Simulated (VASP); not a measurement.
# MgO (Fm-3m) in VASP: further runs

The runs below take MgO through single point, with LDA.

Program: VASP 6.6.1. These are calculated values, not measurements. Logs are shortened: lines on timing, memory, paths and dates and some standing lists are left out, and cuts for length are marked.

**What was measured.**

“Electronic structure of alkaline earth and post-transition metal oxides”, 2009, arxiv:0908.1581 quotes, for a bulk crystal of MgO: band gap 7.83 eV.

The runs below are set against these values where they give the same quantity.

## 1. The cell of the first run

Symmetry: Fm-3m, No. 225, cubic system. The conventional cell has a = 4.270 Å, b = 4.270 Å, c = 4.270 Å, α = 90.00°, β = 90.00°, γ = 90.00°. Within 2.8 Å of Mg (site symmetry m-3m) lie 6 O at 2.14 Å. O (site symmetry m-3m) has 6 Mg at 2.14 Å within 2.8 Å.

## 2. Single point, LDA

File INCAR:

```
SYSTEM = MgO
PREC = Accurate
ENCUT = 840
EDIFF = 1E-6
ISMEAR = 0
SIGMA = 0.1
LREAL = .False.
LASPH = .True.
NELM = 120
ALGO = Normal
ISIF = 2
LWAVE = .False.
LCHARG = .True.
LELF = .True.
LVHAR = .True.
NBANDS = 15
GGA_COMPAT = .False.
```

File KPOINTS:

```
Automatic mesh
0
Gamma
  8 8 8
  0 0 0
```

File POSCAR:

```
MgO
1.0
    0.0000000000      2.1351500000      2.1351500000
    2.1351500000      0.0000000000      2.1351500000
    2.1351500000      2.1351500000      0.0000000000
Mg O
1 1
Direct
    0.0000000000      0.0000000000      0.0000000000
    0.5000000000      0.5000000000      0.5000000000
```

Potentials or basis: VASP PAW LDA potentials, release 64 (Mg_sv, O).

Launch:

```sh
cat potpaw_LDA.64/Mg_sv/POTCAR potpaw_LDA.64/O/POTCAR > POTCAR
mpirun -np 1 vasp_std > vasp.out
```

OUTCAR:

```text
SYSTEM = MgO
   PREC = Accurate
   ENCUT = 840
   EDIFF = 1E-6
   ISMEAR = 0
   LREAL = .False.
   LASPH = .True.
   NELM = 120
   ISIF = 2

 ion  position               nearest neighbor table
   1  0.000  0.000  0.000-
   2  0.500  0.500  0.500-

  LATTYP: Found a face centered cubic cell.
 ALAT       =     4.2703000000

  Lattice vectors:

 A1 = (   0.0000000000,   2.1351500000,   2.1351500000)
 A2 = (   2.1351500000,   0.0000000000,   2.1351500000)
 A3 = (   2.1351500000,   2.1351500000,   0.0000000000)

Analysis of symmetry for initial positions (statically):
=====================================================================
 Subroutine PRICEL returns:
 Original cell was already a primitive cell.

 Routine SETGRP: Setting up the symmetry group for a
 face centered cubic supercell.

 Subroutine GETGRP returns: Found 48 space group operations
 (whereof 48 operations were pure point group operations)
 out of a pool of 48 trial point group operations.

The static configuration has the point symmetry O_h .

Analysis of symmetry for dynamics (positions and initial velocities):
=====================================================================
 Subroutine PRICEL returns:
 Original cell was already a primitive cell.

 Routine SETGRP: Setting up the symmetry group for a
 face centered cubic supercell.

 Subroutine GETGRP returns: Found 48 space group operations
 (whereof 48 operations were pure point group operations)
 out of a pool of 48 trial point group operations.

The dynamic configuration has the point symmetry O_h .

 Subroutine INISYM returns: Found 48 space group operations
 (whereof 48 operations are pure point group operations),
 and found     1 'primitive' translations

----------------------------------------------------------------------------------------

                                     Primitive cell

  volume of cell :      19.4677

  direct lattice vectors                    reciprocal lattice vectors
     0.000000000  2.135150000  2.135150000    -0.234175585  0.234175585  0.234175585
     2.135150000  0.000000000  2.135150000     0.234175585 -0.234175585  0.234175585
     2.135150000  2.135150000  0.000000000     0.234175585  0.234175585 -0.234175585

  length of vectors
     3.019558088  3.019558088  3.019558088     0.405604011  0.405604011  0.405604011

  position of ions in fractional coordinates (direct lattice)
     0.000000000  0.000000000  0.000000000
     0.500000000  0.500000000  0.500000000

  ion indices of the primitive-cell ions
   primitive index   ion index
                 1           1
                 2           2

----------------------------------------------------------------------------------------

 KPOINTS: Automatic mesh

Automatic generation of k-mesh.
 Grid dimensions read from file:
 generate k-points for:    8    8    8

 Generating k-lattice:

  Cartesian coordinates                     Fractional coordinates (reciprocal lattice)
    -0.029271948  0.029271948  0.029271948     0.125000000  0.000000000  0.000000000
     0.029271948 -0.029271948  0.029271948     0.000000000  0.125000000  0.000000000
     0.029271948  0.029271948 -0.029271948     0.000000000  0.000000000  0.125000000

  Length of vectors
     0.050700501  0.050700501  0.050700501

  Shift w.r.t. Gamma in fractional coordinates (k-lattice)
     0.000000000  0.000000000  0.000000000

 Subroutine IBZKPT returns following result:
 ===========================================

 Found     29 irreducible k-points:

 Following reciprocal coordinates:
            Coordinates               Weight
  0.000000  0.000000  0.000000      1.000000
  0.125000  0.000000  0.000000      8.000000
  0.250000  0.000000  0.000000      8.000000
  0.375000  0.000000  0.000000      8.000000
  0.500000  0.000000  0.000000      4.000000
  0.125000  0.125000  0.000000      6.000000
[... 16 lines left out ...]
  0.500000  0.250000  0.125000     48.000000
 -0.375000  0.250000  0.125000     24.000000
 [... further k-points ...]
   k-points           NKPTS =     29   k-points in BZ     NKDIM =     29   number of bands    NBANDS=     15
   number of dos      NEDOS =    301   number of ions     NIONS =      2
   total plane-waves  NPLWV =  27000
   dimension x,y,z NGX =    30 NGY =   30 NGZ =   30
   dimension x,y,z NGXF=    60 NGYF=   60 NGZF=   60
   ions per type =               1   1
   NGX,Y,Z   is equivalent  to a cutoff of  16.52, 16.52, 16.52 a.u.
   NGXF,Y,Z  is equivalent  to a cutoff of  33.03, 33.03, 33.03 a.u.
 SYSTEM =  MgO
   PREC   = accura    normal or accurate (medium, high low for compatibility)
   ISTART =      0    job   : 0-new  1-cont  2-samecut
   ICHARG =      2    charge: 1-file 2-atom 10-const
   ISPIN  =      1    spin polarized calculation?
   LNONCOLLINEAR =      F non collinear calculations
   LSORBIT =      F    spin-orbit coupling
   LASPH  =      T    aspherical Exc in radial PAW
   ENCUT  =  840.0 eV  61.74 Ry    7.86 a.u.   7.14  7.14  7.14*2*pi/ulx,y,z
   NELM   =    120;   NELMIN=  2; NELMDL= -5     # of ELM steps
   EDIFF  = 0.1E-05   stopping-criterion for ELM
   LREAL  =      F    real-space projection
   EDIFFG = 0.1E-04   stopping-criterion for IOM
   NSW    =      0    number of steps for IOM
   IBRION =     -1    ionic relax: 0-MD 1-quasi-New 2-CG
   NFREE  =      0    steps in history (QN), initial steepest desc. (CG)
   ISIF   =      2    stress and relaxation
   ISYM   =      2    0-nonsym 1-usesym 2-fastsym
   POTIM  = 0.5000    time-step for ionic-motion
   TEBEG  =    0.0;   TEEND  =   0.0 temperature during run
   PSTRESS=    0.0 pullay stress
   NELECT =      16.0000    total number of electrons
   NUPDOWN=      -1.0000    fix difference up-down
   EMIN   =  10.00;   EMAX   =-10.00  energy-range for DOS
   EFERMI =   0.00;   METHOD = LEGACY
   ISMEAR =     0;   SIGMA  =   0.10  broadening in eV -4-tet -1-fermi 0-gaus
   EFERMI_NEDOS =   21; number of points for ismear=-14 and -15
   IALGO  =     38    algorithm
   IMIX   =      4    mixing-type and parameters
     AMIX     =   0.40;   BMIX     =  1.00
     AMIX_MAG =   1.60;   BMIX_MAG =  1.00
  volume/ion in A,a.u.               =       9.73        65.69
  Fermi-wavevector in a.u.,A,eV,Ry     =   1.533474  2.897846 31.994681  2.351543
  Thomas-Fermi vector in A             =   2.640536
   LORBIT       =      0    0 simple, 1 ext, 2 COOP (PROOUT), +10 PAW based schemes
   GGA     = CA    functional components
   LHFCALC =     F    Hartree Fock is set to
   AEXX    =    0.0000 exact exchange contribution
   IVDW    =     0    specifies the selected vdW correction
   LEPSILON=     F    determine dielectric tensor
   LRPA    =     F    only Hartree local field effects (RPA)
 non-spin polarized calculation
 Gauss-broadening in eV      SIGMA  =   0.10
  energy-cutoff  :      840.00
  volume of cell :       19.47
 maximum number of plane-waves:      1090
 NGX is ok and might be reduce to    30

 number of electron      15.9999993 magnetization

 Free energy of the ion-electron system (eV)
  ---------------------------------------------------
  ext. energy  EPLUGINS =         0.00000000
  ---------------------------------------------------
  free energy    TOTEN  =       -13.18561277 eV

  energy without entropy =      -13.18561277  energy(sigma->0) =      -13.18561277

 E-fermi :   2.7029     XC(G=0): -11.7218

 val. band max:        2.2889258485   @ k =   0.0000   0.0000   0.0000
 cond. band min:       6.5678278115   @ k =   0.0000   0.0000   0.0000
 fundamental gap:      4.2789019630
 Fermi energy:         2.7028961276

 k-point     1 :       0.0000    0.0000    0.0000
  band No.  band energies     occupation
      1     -69.1874      2.00000
      2     -36.6529      2.00000
      3     -36.6529      2.00000
      4     -36.6529      2.00000
      5     -14.4872      2.00000
      6       2.2889      2.00000
      7       2.2889      2.00000
      8       2.2889      2.00000
      9       6.5678      0.00000
     10      17.5941      0.00000
     11      17.5941      0.00000
     12      17.5941      0.00000
     13      21.5134      0.00000
     14      23.1015      0.00000
     15      23.1015      0.00000

 k-point     2 :       0.1250    0.0000    0.0000
  band No.  band energies     occupation
      1     -69.1862      2.00000
      2     -36.6641      2.00000
      3     -36.6541      2.00000
      4     -36.6541      2.00000
      5     -14.3249      2.00000
      6       1.3389      2.00000
      7       2.1908      2.00000
      8       2.1908      2.00000
      9       7.4796      0.00000
     10      15.9572      0.00000
     11      17.9265      0.00000
     12      17.9265      0.00000
     13      22.0451      0.00000
     14      22.0451      0.00000
     15      23.4608      0.00000

 k-point     3 :       0.2500    0.0000    0.0000
  band No.  band energies     occupation
      1     -69.1836      2.00000
      2     -36.6915      2.00000
      3     -36.6569      2.00000
      4     -36.6569      2.00000
      5     -13.9044      2.00000
      6      -0.3255      2.00000
      7       1.9644      2.00000
      8       1.9644      2.00000
      9       8.9113      0.00000
     10      14.3919      0.00000
     11      18.3255      0.00000
     12      18.3255      0.00000
     13      21.6652      0.00000
     14      21.6652      0.00000
     15      23.3252      0.00000

 k-point     4 :       0.3750    0.0000    0.0000
  band No.  band energies     occupation
      1     -69.1809      2.00000
      2     -36.7185      2.00000
      3     -36.6598      2.00000
      4     -36.6598      2.00000
      5     -13.4316      2.00000
      6      -1.6908      2.00000
      7       1.7513      2.00000
      8       1.7513      2.00000
      9       9.6588      0.00000
     10      14.0832      0.00000
     11      18.0740      0.00000
     12      18.0740      0.00000
     13      22.5895      0.00000
     14      22.9487      0.00000
     15      22.9487      0.00000
[... 307 lines left out ...]
 k-point    22 :       0.3750    0.2500    0.1250
  band No.  band energies     occupation
      1     -69.1815      2.00000
      2     -36.6970      2.00000
      3     -36.6706      2.00000
      4     -36.6611      2.00000
      5     -13.6098      2.00000
      6      -0.6669      2.00000
      7       1.1737      2.00000
      8       1.6986      2.00000
      9      10.2655      0.00000
     10      13.3956      0.00000
     11      16.6373      0.00000
     12      19.0594      0.00000
     13      19.7414      0.00000
     14      23.9348      0.00000
     15      27.0675      0.00000

 k-point    23 :       0.5000    0.2500    0.1250
  band No.  band energies     occupation
      1     -69.1793      2.00000
      2     -36.7112      2.00000
      3     -36.6778      2.00000
      4     -36.6650      2.00000
      5     -13.2428      2.00000
      6      -1.3318      2.00000
      7       0.6171      2.00000
      8       1.4542      2.00000
      9      11.2913      0.00000
     10      13.4641      0.00000
     11      15.4972      0.00000
     12      18.6409      0.00000
     13      21.2419      0.00000
     14      23.8609      0.00000
     15      27.3057      0.00000

 k-point    24 :      -0.3750    0.2500    0.1250
  band No.  band energies     occupation
      1     -69.1784      2.00000
      2     -36.7175      2.00000
      3     -36.6798      2.00000
      4     -36.6673      2.00000
      5     -13.0801      2.00000
      6      -1.6137      2.00000
      7       0.4166      2.00000
      8       1.3379      2.00000
      9      11.5116      0.00000
     10      13.8992      0.00000
     11      15.0947      0.00000
     12      18.3984      0.00000
     13      22.0738      0.00000
     14      23.4996      0.00000
     15      27.4587      0.00000

 [... further k-points ...]

------------------------ aborting loop because EDIFF is reached ----------------------------------------

  FORCE on cell =-STRESS in cart. coord.  units (eV):
  Direction    XX          YY          ZZ          XY          YZ          ZX
  --------------------------------------------------------------------------------------
  -------------------------------------------------------------------------------------
  Total       -1.3620415     -1.3620415     -1.3620415     -0.0000000      0.0000000      0.0000000
  in kB     -112.0948719   -112.0948719   -112.0948719     -0.0000000      0.0000000      0.0000000
  external PRESSURE =    -112.0948719 kB  Pullay stress =       0.0000000 kB

 VOLUME and BASIS-vectors are now :
 -----------------------------------------------------------------------------
  energy-cutoff  :      840.00
  volume of cell :       19.47
      direct lattice vectors                 reciprocal lattice vectors
     0.000000000  2.135150000  2.135150000    -0.234175585  0.234175585  0.234175585
     2.135150000  0.000000000  2.135150000     0.234175585 -0.234175585  0.234175585
     2.135150000  2.135150000  0.000000000     0.234175585  0.234175585 -0.234175585

 POSITION                                       TOTAL-FORCE (eV/Angst)
 -----------------------------------------------------------------------------------
      0.00000      0.00000      0.00000         0.000000      0.000000      0.000000
      2.13515      2.13515      2.13515        -0.000000     -0.000000     -0.000000
 -----------------------------------------------------------------------------------
    total drift:                                0.000000      0.000000      0.000000

  FREE ENERGIE OF THE ION-ELECTRON SYSTEM (eV)
  ---------------------------------------------------
  free  energy   TOTEN  =       -13.1856127671 eV

  energy  without entropy=      -13.1856127671  energy(sigma->0) =      -13.18561277
```

Wall time 13 s (1 thread of AMD EPYC 7R13 (Zen 3), shared host); peak memory 0.12 GiB.

What came out:

* Free energy: -13.1856 eV
* Pressure: -11.2 GPa
* Band gap on the k mesh: 4.28 eV

Levels at points of the mesh, in eV from the valence-band top:
```tsv
k point	band 6	band 7	band 8	band 9	band 10	band 11
(0.00, 0.00, 0.00)	0.00	0.00	0.00	4.28	15.31	15.31
(0.50, 0.00, 0.00)	-4.51	-0.62	-0.62	7.49	11.95	15.60
(0.50, 0.50, 0.00)	-3.96	-1.31	-1.31	8.85	9.30	12.47
```

Caveat: the cell stands under tension.

## 3. Single point, LDA

This run uses another cell than the first one, of 9.02 Å³/atom.

File INCAR:

```
SYSTEM = MgO
ALGO     = Normal         ! electronic algorithm
EDIFF    = 1E-6           ! SCF threshold, eV
ENCUT    = 840            ! plane-wave cutoff, eV
GGA      = CA             ! functional
GGA_COMPAT= .FALSE.      
ISIF     = 2              ! what is computed and relaxed
ISMEAR   = 0              ! smearing method
LASPH    = .TRUE.         ! aspherical terms in the spheres
LCHARG   = .FALSE.        ! write CHGCAR
LREAL    = .FALSE.        ! projectors in reciprocal space
LWAVE    = .FALSE.        ! write WAVECAR
NBANDS   = 15             ! bands
NELM     = 120            ! most SCF steps
PREC     = Accurate       ! precision mode
SIGMA    = 0.1            ! smearing width, eV
```

File KPOINTS:

```
k-points
0
G
  8 8 8
  0 0 0
```

File POSCAR:

```
MgO
1.0
    0.0000000000      2.0819698591      2.0819698591
    2.0819698591      0.0000000000      2.0819698591
    2.0819698591      2.0819698591      0.0000000000
Mg O
1 1
Direct
    0.0000000000      0.0000000000      0.0000000000
    0.5000000000      0.5000000000      0.5000000000
```

Potentials or basis: VASP PAW LDA potentials, release 64 (Mg_sv, O).

Launch:

```sh
cat potpaw_LDA.64/Mg_sv/POTCAR potpaw_LDA.64/O/POTCAR > POTCAR
mpirun -np 1 vasp_std > vasp.out
```

Wall time 6.7 s (1 thread of AMD EPYC 9R45 (Zen 5), shared host); peak memory 0.11 GiB.

Results (log left out):

```yaml
Free_energy: -13.2337 eV
Pressure: 0.0 GPa
Band_gap_on_the_k_mesh: 5.01 eV
```

Levels at points of the mesh, in eV from the valence-band top:
```
           k point  band 6  band 7  band 8  band 9  band 10  band 11
(0.00, 0.00, 0.00)    0.00    0.00    0.00    5.01    15.72    15.72
(0.50, 0.00, 0.00)   -4.85   -0.71   -0.71    7.96    12.80    16.36
(0.50, 0.50, 0.00)   -4.26   -1.41   -1.41    8.93    10.11    13.26
```

## 4. How close it comes

Step 3. Measured gap of MgO: 7.83 eV (quoted in “Electronic structure of alkaline earth and post-transition metal oxides”, 2009, arxiv:0908.1581). This calculation gives 5.01 eV (-2.82 eV). The value is that of LDA, without temperature or zero-point motion. Semilocal functionals fall short of measured gaps as a rule.
